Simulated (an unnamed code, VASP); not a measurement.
**IrRh4 in VASP and in the unnamed code**

```
CELL_PARAMETERS angstrom
-3.03364 3.03364 1.91748
3.03364 -3.03364 1.91748
3.03364 3.03364 -1.91748
ATOMIC_POSITIONS crystal
Ir 0.00000 0.00000 0.00000
Rh 0.79932 0.60133 0.40064
Rh 0.20068 0.39867 0.59936
Rh 0.39867 0.79932 0.19799
Rh 0.60133 0.20068 0.80201
```

Alike in both runs: functional PBE; k mesh 6 × 6 × 6; occupations gaussian, width 0.1 eV; no spin polarisation.

The unnamed code relaxed the structure, and its values are those at the end. VASP's run is a single point on that final structure, the one shown.

|  | VASP | unnamed code |
| --- | --- | --- |
| version | VASP 6.6.1 | unnamed code |
| potentials or method | VASP PAW PBE potentials, release 64 (Ir, Rh_pv) | scalar-relativistic, plane waves, PAW |
| plane-wave cutoff (eV) | 520 | 420 |
| valence electrons in the cell | 69 | 85 |

```csv
,VASP,unnamed code,unnamed code less VASP
gap on the k mesh at the Fermi level (eV),none,none,-
pressure (GPa),0.1,0.0,-0.09
rms of the force components (eV/Å),0.003,0.007,+0.0045
```

A gap of «none» marks a metal or a gap that the smearing closes. VASP's potentials hold 69 valence electrons a cell and the unnamed code's 85, so a difference there can come from the potentials and not from the codes.

Neither program's run includes spin-orbit coupling.

How long it took:

- unnamed code: 48 s of wall time on 1 thread of an Intel Xeon Platinum 8259CL (Skylake/Cascade Lake), started by `dft run input.yaml --threads 1 --pin off --max-ram 2560MiB --backend cpu --events-out ev --progress --plain --runs-dir out`.

Each time is that of a single run on a shared host, so it is rough. The unnamed code's time covers its whole relaxation, of 5 steps. The unnamed code was a development build.
